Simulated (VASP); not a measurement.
# TiRe in VASP: a series of runs, part 2 of 2

VASP 6.6.1. Earlier steps stand in the parts before.

**4. Single point, LDA**

INCAR

```
  PREC = Accurate
  ENCUT = 600
  EDIFF = 1E-6
  ISMEAR = -1
  SIGMA = 0.05
  LREAL = False
  LASPH = True
  NELM = 120
  ALGO = Normal
  ISIF = 2
  LWAVE = False
  LCHARG = False
  GGA = CA
  NBANDS = 16
  GGA_COMPAT = False
```

KPOINTS

```
regular mesh
0
Gamma
  4 4 4
```

POSCAR

```
TiRe
1.0
    3.1180000000      0.0000000000      0.0000000000
    0.0000000000      3.1180000000      0.0000000000
    0.0000000000      0.0000000000      3.1180000000
Ti Re
1 1
Direct
    0.5027386518      0.5017310484      0.5010426893
   -0.0007040093     -0.0004449895     -0.0002680369
```

Started as:

```bash
$ cat potpaw_LDA.64/Ti_sv/POTCAR potpaw_LDA.64/Re/POTCAR > POTCAR
$ mpirun -np 1 vasp_std > vasp.out
```

It took 18 s on 1 thread of Intel Xeon 8481C, shared host; peak memory 0.16 GiB.

It converged, with:

```yaml
Free_energy: -23.1543 eV
Pressure: -13.5 GPa
Largest_force: 0.141 eV/Å
Band_gap_on_the_k_mesh: zero (an odd number of electrons rules out a gap without spin polarisation)
```

Forces in eV/Å, atoms in the order of the input:
```
Ti  -0.113 -0.072 -0.043
Re   0.113  0.072  0.043
```

Levels at points of the mesh, in eV from the Fermi level:
```tsv
k point	band 8	band 9	band 10	band 11	band 12	band 13
(0.00, 0.00, 0.00)	-0.20	-0.20	-0.20	2.70	2.71	4.59
(0.50, 0.00, 0.00)	-0.41	-0.40	-0.23	1.28	1.31	1.35
(0.00, 0.50, 0.00)	-0.42	-0.40	-0.22	1.26	1.31	1.36
(0.00, 0.00, 0.50)	-0.42	-0.40	-0.22	1.26	1.31	1.37
(0.50, 0.50, 0.00)	-2.13	1.56	1.57	2.27	2.72	2.90
(0.00, 0.50, 0.50)	-2.13	1.57	1.57	2.26	2.72	2.90
(0.50, 0.00, 0.50)	-2.13	1.57	1.57	2.27	2.72	2.90
(0.50, 0.50, 0.50)	-0.79	-0.79	-0.79	2.85	2.85	3.57
```

Caveat: the k points lie up to 0.50 Å⁻¹ apart, too coarse for converged energies and pressures of a metal; spin-orbit coupling is left out, which moves the levels of the heavy elements.

**5. Single point, LDA**

INCAR

```
PREC = Accurate
ENCUT = 600
EDIFF = 1E-6
ISMEAR = -1
SIGMA = 0.05
LREAL = F
LASPH = T
NELM = 120
ALGO = Normal
ISIF = 2
LWAVE = F
LCHARG = T
GGA = CA
LELF = T
LVHAR = T
NBANDS = 16
GGA_COMPAT = F
```

KPOINTS

```
Automatic mesh
0
Gamma
  4 4 4
```

POSCAR

```
TiRe
1.0
    3.1180000000      0.0000000000      0.0000000000
    0.0000000000      3.1180000000      0.0000000000
    0.0000000000      0.0000000000      3.1180000000
Ti Re
1 1
Direct
    0.5030364426      0.5019192763      0.5011560680
   -0.0007805613     -0.0004933762     -0.0002971823
```

Potentials or basis: VASP PAW LDA potentials, release 64 (Ti_sv, Re).

Started as:

```bash
$ cat potpaw_LDA.64/Ti_sv/POTCAR potpaw_LDA.64/Re/POTCAR > POTCAR
$ mpirun -np 1 vasp_std > vasp.out
```

OUTCAR:

```text
PREC = Accurate
   ENCUT = 600
   EDIFF = 1E-6
   ISMEAR = -1
   LREAL = F
   LASPH = T
   NELM = 120
   ISIF = 2
   GGA = CA

 ion  position               nearest neighbor table
   1  0.503  0.502  0.501-   2 2.69   2 2.69   2 2.70   2 2.70   2 2.70   2 2.71   2 2.71   2 2.71

   2  0.999  1.000  1.000-   1 2.69   1 2.69   1 2.70   1 2.70   1 2.70   1 2.71   1 2.71   1 2.71

  LATTYP: Found a simple cubic cell.
 ALAT       =     3.1180000000

  Lattice vectors:

 A1 = (   3.1180000000,   0.0000000000,   0.0000000000)
 A2 = (   0.0000000000,   3.1180000000,   0.0000000000)
 A3 = (   0.0000000000,   0.0000000000,   3.1180000000)

Analysis of symmetry for initial positions (statically):
=====================================================================
 Subroutine PRICEL returns:
 Original cell was already a primitive cell.

 Routine SETGRP: Setting up the symmetry group for a
 simple cubic supercell.

 Subroutine GETGRP returns: Found  1 space group operations
 (whereof  1 operations were pure point group operations)
 out of a pool of 48 trial point group operations.

The static configuration has the point symmetry C_1 .

Analysis of symmetry for dynamics (positions and initial velocities):
=====================================================================
 Subroutine PRICEL returns:
 Original cell was already a primitive cell.

 Routine SETGRP: Setting up the symmetry group for a
 simple cubic supercell.

 Subroutine GETGRP returns: Found  1 space group operations
 (whereof  1 operations were pure point group operations)
 out of a pool of 48 trial point group operations.

The dynamic configuration has the point symmetry C_1 .

 Subroutine INISYM returns: Found  1 space group operations
 (whereof  1 operations are pure point group operations),
 and found     1 'primitive' translations

----------------------------------------------------------------------------------------

[... 111 lines left out ...]
     AMIX     =   0.40;   BMIX     =  1.00
     AMIX_MAG =   1.60;   BMIX_MAG =  1.00
  volume/ion in A,a.u.               =      15.16       102.28
  Fermi-wavevector in a.u.,A,eV,Ry     =   1.401038  2.647578 26.706978  1.962908
  Thomas-Fermi vector in A             =   2.523939
   LORBIT       =      0    0 simple, 1 ext, 2 COOP (PROOUT), +10 PAW based schemes
   GGA     = CA    functional components
   LHFCALC =     F    Hartree Fock is set to
   AEXX    =    0.0000 exact exchange contribution
   IVDW    =     0    specifies the selected vdW correction
   LEPSILON=     F    determine dielectric tensor
   LRPA    =     F    only Hartree local field effects (RPA)
 non-spin polarized calculation
  energy-cutoff  :      600.00
  volume of cell :       30.31
 maximum number of plane-waves:      1064
 NGX is ok and might be reduce to    28

 number of electron      18.9999999 magnetization

 Free energy of the ion-electron system (eV)
  ---------------------------------------------------
  ext. energy  EPLUGINS =         0.00000000
  ---------------------------------------------------
  free energy    TOTEN  =       -23.15412604 eV

  energy without entropy =      -23.13637101  energy(sigma->0) =      -23.14524852

 E-fermi :   8.1579     XC(G=0): -13.0919

 val. band max:        7.9623535390   @ k =   0.0000   0.0000   0.0000
 cond. band min:       8.2065609222   @ k =   0.2500   0.2500   0.0000
 fundamental gap:      0.2442073831
 Fermi energy:         8.1579139761

 k-point     1 :       0.0000    0.0000    0.0000
  band No.  band energies     occupation
      1     -47.3906      2.00000
      2     -23.9435      2.00000
      3     -23.9434      2.00000
      4     -23.9434      2.00000
      5       0.4437      2.00000
      6       3.8413      2.00000
[... 433 lines left out ...]
      3     -24.0328      2.00000
      4     -24.0327      2.00000
      5       3.7365      2.00000
      6       5.8467      2.00000
[... 8 lines left out ...]
     15      12.0251      0.00000
     16      18.2705      0.00000

 [... further k-points ...]

------------------------ aborting loop because EDIFF is reached ----------------------------------------

  FORCE on cell =-STRESS in cart. coord.  units (eV):
  Direction    XX          YY          ZZ          XY          YZ          ZX
  --------------------------------------------------------------------------------------
  -------------------------------------------------------------------------------------
  Total       -2.5484631     -2.5463107     -2.5453334     -0.0008985     -0.0003594     -0.0005183
  in kB     -134.6978305   -134.5840641   -134.5324095     -0.0474912     -0.0189943     -0.0273970
  external PRESSURE =    -134.6047680 kB  Pullay stress =       0.0000000 kB

 VOLUME and BASIS-vectors are now :
 -----------------------------------------------------------------------------
  energy-cutoff  :      600.00
  volume of cell :       30.31
      direct lattice vectors                 reciprocal lattice vectors
     3.118000000  0.000000000  0.000000000     0.320718409  0.000000000  0.000000000
     0.000000000  3.118000000  0.000000000     0.000000000  0.320718409  0.000000000
     0.000000000  0.000000000  3.118000000     0.000000000  0.000000000  0.320718409

 POSITION                                       TOTAL-FORCE (eV/Angst)
 -----------------------------------------------------------------------------------
      1.56847      1.56498      1.56260        -0.125603     -0.079423     -0.047857
      3.11557      3.11646      3.11707         0.125603      0.079423      0.047857
 -----------------------------------------------------------------------------------
    total drift:                               -0.000026      0.000007     -0.000013

  FREE ENERGIE OF THE ION-ELECTRON SYSTEM (eV)
  ---------------------------------------------------
  free  energy   TOTEN  =       -23.1541260407 eV

  energy  without entropy=      -23.1363710084  energy(sigma->0) =      -23.14524852
```

OSZICAR:

```text
N       E                     dE             d eps       ncg     rms          rms(c)
DAV:   1     0.174248435864E+03    0.17425E+03   -0.10491E+04  1288   0.147E+03
DAV:   2    -0.833956888703E+01   -0.18259E+03   -0.17288E+03  1600   0.461E+02
DAV:   3    -0.240113977334E+02   -0.15672E+02   -0.15340E+02  1920   0.102E+02
DAV:   4    -0.249423450997E+02   -0.93095E+00   -0.90532E+00  1456   0.204E+01
DAV:   5    -0.250259894634E+02   -0.83644E-01   -0.83635E-01  1848   0.624E+00    0.260E+01
DAV:   6    -0.237980767086E+02    0.12279E+01   -0.86117E+00  1608   0.299E+01    0.142E+01
DAV:   7    -0.235325456453E+02    0.26553E+00   -0.50859E+00  2024   0.250E+01    0.501E+00
DAV:   8    -0.231575342305E+02    0.37501E+00   -0.13700E+00  1992   0.115E+01    0.154E+00
DAV:   9    -0.231539822026E+02    0.35520E-02   -0.64173E-02  1784   0.330E+00    0.642E-01
DAV:  10    -0.231540307454E+02   -0.48543E-04   -0.48018E-03  1952   0.756E-01    0.976E-02
DAV:  11    -0.231541574306E+02   -0.12669E-03   -0.29901E-04  1432   0.143E-01    0.535E-02
DAV:  12    -0.231541267600E+02    0.30671E-04   -0.94591E-05  1800   0.105E-01    0.133E-02
DAV:  13    -0.231541260407E+02    0.71929E-06   -0.39297E-06  1472   0.171E-02
   1 F= -.23154126E+02 E0= -.23145249E+02  d E =-.177550E-01
```

stdout:

```text
POSCAR found type information on POSCAR TiRe
 POSCAR found :  2 types and       2 ions
 scaLAPACK will be used
 LDA part: xc-table for (Slater(with rela. corr.)+CA(PZ))
 , standard interpolation
 POSCAR, INCAR and KPOINTS ok, starting setup
 FFT: planning ... GRIDC
 FFT: planning ... GRID_SOFT
 FFT: planning ... GRID
 WAVECAR not read
 entering main loop
```

Run time: 16 s. Hardware: 1 thread of Intel Xeon 8481C, shared host; peak memory 0.16 GiB.

Results:

- Free energy: -23.1541 eV
- Pressure: -13.5 GPa
- Largest force: 0.156 eV/Å
- Band gap on the k mesh: zero (an odd number of electrons rules out a gap without spin polarisation)

Forces in eV/Å, atoms in the order of the input:
```
Ti  -0.126 -0.079 -0.048
Re   0.126  0.079  0.048
```

Caveat: the k points lie up to 0.50 Å⁻¹ apart, too coarse for converged energies and pressures of a metal; spin-orbit coupling is left out, which moves the levels of the heavy elements.

**6. Single point, LDA**

INCAR

```
ALGO = Normal
EDIFF = 1E-6
ENCUT = 600
GGA = CA
GGA_COMPAT = F
ISIF = 2
ISMEAR = -1
LASPH = T
LCHARG = F
LREAL = F
LWAVE = F
NBANDS = 16
NELM = 120
PREC = Accurate
SIGMA = 0.05
```

KPOINTS

```
k-points
0
Gamma
  4 4 4
```

POSCAR

```
TiRe
1.0
    3.1180000000      0.0000000000      0.0000000000
    0.0000000000      3.1180000000      0.0000000000
    0.0000000000      0.0000000000      3.1180000000
Ti Re
1 1
Direct
    0.5009203094      0.5005817089      0.5003503891
   -0.0002365779     -0.0001495361     -0.0000900722
```

Potentials or basis: VASP PAW LDA potentials, release 64 (Ti_sv, Re).

Started as:

```bash
$ cat potpaw_LDA.64/Ti_sv/POTCAR potpaw_LDA.64/Re/POTCAR > POTCAR
$ mpirun -np 1 vasp_std > vasp.out
```

OUTCAR:

```text
EDIFF = 1E-6
   ENCUT = 600
   GGA = CA
   ISIF = 2
   ISMEAR = -1
   LASPH = T
   LREAL = F
   NELM = 120
   PREC = Accurate

 ion  position               nearest neighbor table
   1  0.501  0.501  0.500-   2 2.70   2 2.70   2 2.70   2 2.70   2 2.70   2 2.70   2 2.70   2 2.70

   2  1.000  1.000  1.000-   1 2.70   1 2.70   1 2.70   1 2.70   1 2.70   1 2.70   1 2.70   1 2.70

  LATTYP: Found a simple cubic cell.
 ALAT       =     3.1180000000

  Lattice vectors:

 A1 = (   3.1180000000,   0.0000000000,   0.0000000000)
 A2 = (   0.0000000000,   3.1180000000,   0.0000000000)
 A3 = (   0.0000000000,   0.0000000000,   3.1180000000)

Analysis of symmetry for initial positions (statically):
=====================================================================
 Subroutine PRICEL returns:
 Original cell was already a primitive cell.

 Routine SETGRP: Setting up the symmetry group for a
 simple cubic supercell.

 Subroutine GETGRP returns: Found  1 space group operations
 (whereof  1 operations were pure point group operations)
[... 161 lines left out ...]

  energy without entropy =      -23.13752509  energy(sigma->0) =      -23.14635106

 E-fermi :   8.1579     XC(G=0): -13.0920

 val. band max:        7.9618404960   @ k =   0.0000   0.0000   0.0000
 cond. band min:       8.2076068547   @ k =   0.2500   0.2500   0.0000
 fundamental gap:      0.2457663587
 Fermi energy:         8.1579177413

 k-point     1 :       0.0000    0.0000    0.0000
  band No.  band energies     occupation
      1     -47.3906      2.00000
      2     -23.9433      2.00000
      3     -23.9433      2.00000
      4     -23.9433      2.00000
      5       0.4436      2.00000
      6       3.8416      2.00000
[... 433 lines left out ...]
      3     -24.0327      2.00000
      4     -24.0327      2.00000
      5       3.7364      2.00000
      6       5.8470      2.00000
[... 8 lines left out ...]
     15      12.0227      0.00000
     16      18.2705      0.00000

 [... further k-points ...]

------------------------ aborting loop because EDIFF is reached ----------------------------------------

  FORCE on cell =-STRESS in cart. coord.  units (eV):
  Direction    XX          YY          ZZ          XY          YZ          ZX
  --------------------------------------------------------------------------------------
  -------------------------------------------------------------------------------------
  Total       -2.5518973     -2.5517265     -2.5516632     -0.0000678     -0.0000426     -0.0000412
  in kB     -134.8793438   -134.8703145   -134.8669680     -0.0035831     -0.0022513     -0.0021785
  external PRESSURE =    -134.8722087 kB  Pullay stress =       0.0000000 kB

 VOLUME and BASIS-vectors are now :
 -----------------------------------------------------------------------------
  energy-cutoff  :      600.00
  volume of cell :       30.31
      direct lattice vectors                 reciprocal lattice vectors
     3.118000000  0.000000000  0.000000000     0.320718409  0.000000000  0.000000000
     0.000000000  3.118000000  0.000000000     0.000000000  0.320718409  0.000000000
     0.000000000  0.000000000  3.118000000     0.000000000  0.000000000  0.320718409

 POSITION                                       TOTAL-FORCE (eV/Angst)
 -----------------------------------------------------------------------------------
      1.56187      1.56081      1.56009        -0.038238     -0.024172     -0.014557
      3.11726      3.11753      3.11772         0.038238      0.024172      0.014557
 -----------------------------------------------------------------------------------
    total drift:                               -0.000001     -0.000005     -0.000002

  FREE ENERGIE OF THE ION-ELECTRON SYSTEM (eV)
  ---------------------------------------------------
  free  energy   TOTEN  =       -23.1551770329 eV

  energy  without entropy=      -23.1375250893  energy(sigma->0) =      -23.14635106
```

It took 13 s on 1 thread of Intel Xeon 8481C, shared host; peak memory 0.16 GiB.

Results:

- Free energy: -23.1552 eV
- Pressure: -13.5 GPa
- Largest force: 0.048 eV/Å
- Band gap on the k mesh: zero (an odd number of electrons rules out a gap without spin polarisation)

Forces on the atoms (eV/Å):
```
Ti  -0.038 -0.024 -0.015
Re   0.038  0.024  0.015
```

Levels at points of the mesh, in eV from the Fermi level:
```csv
k point,band 6,band 7,band 8,band 9,band 10,band 11,band 12,band 13,band 14,band 15
"(0.00, 0.00, 0.00)",-4.32,-4.32,-0.20,-0.20,-0.20,2.71,2.71,4.59,4.59,4.59
"(0.50, 0.00, 0.00)",-2.69,-2.54,-0.40,-0.40,-0.24,1.30,1.31,1.33,2.54,3.34
"(0.00, 0.50, 0.00)",-2.69,-2.54,-0.40,-0.40,-0.24,1.30,1.31,1.33,2.54,3.34
"(0.00, 0.00, 0.50)",-2.69,-2.54,-0.40,-0.40,-0.24,1.29,1.31,1.33,2.54,3.34
"(0.50, 0.50, 0.00)",-4.42,-2.13,-2.13,1.57,1.57,2.26,2.72,2.90,3.49,5.18
"(0.00, 0.50, 0.50)",-4.42,-2.13,-2.13,1.57,1.57,2.26,2.72,2.90,3.49,5.18
"(0.50, 0.00, 0.50)",-4.42,-2.13,-2.13,1.57,1.57,2.26,2.72,2.90,3.49,5.18
"(0.50, 0.50, 0.50)",-2.64,-2.64,-0.79,-0.79,-0.79,2.85,2.85,3.57,3.57,7.62
```

Caveat: the k points lie up to 0.50 Å⁻¹ apart, too coarse for converged energies and pressures of a metal; spin-orbit coupling is left out, which moves the levels of the heavy elements.

**7. Single point, LDA**

INCAR

```
SYSTEM = TiRe
ALGO     = Normal         ! electronic algorithm
EDIFF    = 1E-6           ! SCF threshold, eV
ENCUT    = 600            ! plane-wave cutoff, eV
GGA_COMPAT= .False.      
ISIF     = 2              ! what is computed and relaxed
ISMEAR   = -1             ! smearing method
LASPH    = .True.         ! aspherical terms in the spheres
LCHARG   = .False.        ! write CHGCAR
LREAL    = .False.        ! projectors in reciprocal space
LWAVE    = .False.        ! write WAVECAR
NBANDS   = 16             ! bands
NELM     = 120            ! most SCF steps
PREC     = Accurate       ! precision mode
SIGMA    = 0.05           ! smearing width, eV
```

KPOINTS

```
k-points
0
Gamma
  4 4 4
  0 0 0
```

POSCAR

```
TiRe
1.0
    3.1180000000      0.0000000000      0.0000000000
    0.0000000000      3.1180000000      0.0000000000
    0.0000000000      0.0000000000      3.1180000000
Ti Re
1 1
Direct
    0.5015310920      0.5009677722      0.5005829326
   -0.0003935879     -0.0002487789     -0.0001498505
```

Started as:

```bash
$ cat potpaw_LDA.64/Ti_sv/POTCAR potpaw_LDA.64/Re/POTCAR > POTCAR
$ mpirun -np 1 vasp_std > vasp.out
```

It took 14 s on 1 thread of Intel Xeon 8481C, shared host; peak memory 0.16 GiB.

The run converged. Its results:

| Quantity | Value |
| --- | --- |
| Free energy | -23.1550 eV |
| Pressure | -13.5 GPa |
| Largest force | 0.079 eV/Å |
| Band gap on the k mesh | zero (an odd number of electrons rules out a gap without spin polarisation) |

Forces on the atoms (eV/Å):
```
Ti  -0.064 -0.040 -0.024
Re   0.064  0.040  0.024
```

Levels at points of the mesh, in eV from the Fermi level:
```
           k point  band 7  band 8  band 9  band 10  band 11  band 12  band 13  band 14
(0.00, 0.00, 0.00)   -4.32   -0.20   -0.20    -0.20     2.70     2.71     4.59     4.59
(0.50, 0.00, 0.00)   -2.54   -0.40   -0.40    -0.23     1.29     1.31     1.33     2.54
(0.00, 0.50, 0.00)   -2.54   -0.40   -0.40    -0.23     1.28     1.31     1.34     2.54
(0.00, 0.00, 0.50)   -2.54   -0.41   -0.40    -0.23     1.28     1.31     1.34     2.54
(0.50, 0.50, 0.00)   -2.13   -2.13    1.57     1.57     2.26     2.72     2.90     3.49
(0.00, 0.50, 0.50)   -2.13   -2.13    1.57     1.57     2.26     2.72     2.90     3.49
(0.50, 0.00, 0.50)   -2.13   -2.13    1.57     1.57     2.26     2.72     2.90     3.49
(0.50, 0.50, 0.50)   -2.64   -0.79   -0.79    -0.79     2.85     2.85     3.57     3.57
```

Caveat: the k points lie up to 0.50 Å⁻¹ apart, too coarse for converged energies and pressures of a metal; spin-orbit coupling is left out, which moves the levels of the heavy elements.

**8. The runs side by side**

| cell | gap on the mesh (eV) | pressure (GPa) | largest force (eV/Å) |
| --- | --- | --- | --- |
| as given, atomic positions A | none | -13.5 | 0.03 |
| as given, atomic positions B | none | -13.5 | 0.11 |
| as given, atomic positions C | none | -13.5 | 0.14 |
| as given, atomic positions D | none | -13.5 | 0.16 |
| as given, atomic positions E | none | -13.5 | 0.05 |
| as given, atomic positions F | none | -13.5 | 0.08 |

Alike in all rows: task single point; level LDA; potentials or basis VASP PAW LDA potentials, release 64 (Ti_sv, Re); no spin polarisation; k mesh 4 × 4 × 4; cutoff (eV) 600; smearing fermi-dirac 0.05 eV.

Caveats: all runs use coarse meshes; spin-orbit coupling is left out, which moves the levels of the heavy elements.

Total energies depend on the potentials used, so only differences within one code and one set of settings carry meaning.

The gap in the log of VASP goes by the Fermi energy; the results here count the filled bands.